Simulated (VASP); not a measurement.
Write the native input for VASP 6.6.1 that does the following.

```yaml
Task: single point
Functional: PBE
Potentials_or_basis: VASP PAW PBE potentials, release 64 (W_sv, Se)
Cutoff: 520 eV
k_mesh: 6 × 6 × 2, shifted
Occupations: fermi-dirac, width 0.0101 eV
Spin: no spin polarisation
Dipole_correction: no
Further_INCAR_settings: ALGO = Normal; EDIFF = 1e-06; NBANDS = 35; ISYM = 0
```

The structure of WSe2 lies in POSCAR:

```
WSe2
1.0
    3.2990980000      0.0000000000      0.0000000000
   -1.6495490000      2.8571080000      0.0000000000
    0.0000000000      0.0000000000     13.0275180000
W Se
2 4
Direct
    0.3333300000      0.6666700000      0.2500000000
    0.6666600000      0.3333300000      0.7500000000
    0.3333300000      0.6666700000      0.6211000000
    0.6666600000      0.3333300000      0.1211000000
    0.3333300000      0.6666700000      0.8789000000
    0.6666700000      0.3333400000      0.3789000000
```

The input as run:

INCAR

```
PREC = Accurate
ENCUT = 520
EDIFF = 1E-6
ISMEAR = -1
SIGMA = 0.0101
LREAL = False
LASPH = True
NELM = 80
ALGO = Normal
ISIF = 2
LWAVE = False
LCHARG = False
GGA = PE
NBANDS = 35
ISYM = 0
```

KPOINTS

```
Automatic mesh
0
Gamma
  6 6 2
  0.5 0.5 0.5
```

Potentials or basis: VASP PAW PBE potentials, release 64 (W_sv, Se).

Launch:

```bash
$ cat potpaw_PBE.64/W_sv/POTCAR potpaw_PBE.64/Se/POTCAR > POTCAR
$ mpirun -np 1 vasp_std > vasp.out
```

Results of the run:

The pressure is 2.7 GPa. The largest force is 0.057 eV/Å and the band gap on the k mesh is 1.41 eV (least direct gap 2.01 eV).

Caveat: spin-orbit coupling is left out, which moves the levels of the heavy elements; a shifted mesh leaves out Γ, where band edges can lie; this functional lacks dispersion, which binds layers or chains, so the pressure and a relaxed spacing across them are unreliable.

Wall time 7.8 min on 1 thread of Intel(R) Xeon(R) Platinum 8259CL CPU @ 2.50GHz (Skylake/Cascade Lake) (shared host), peak memory 0.51 GiB.
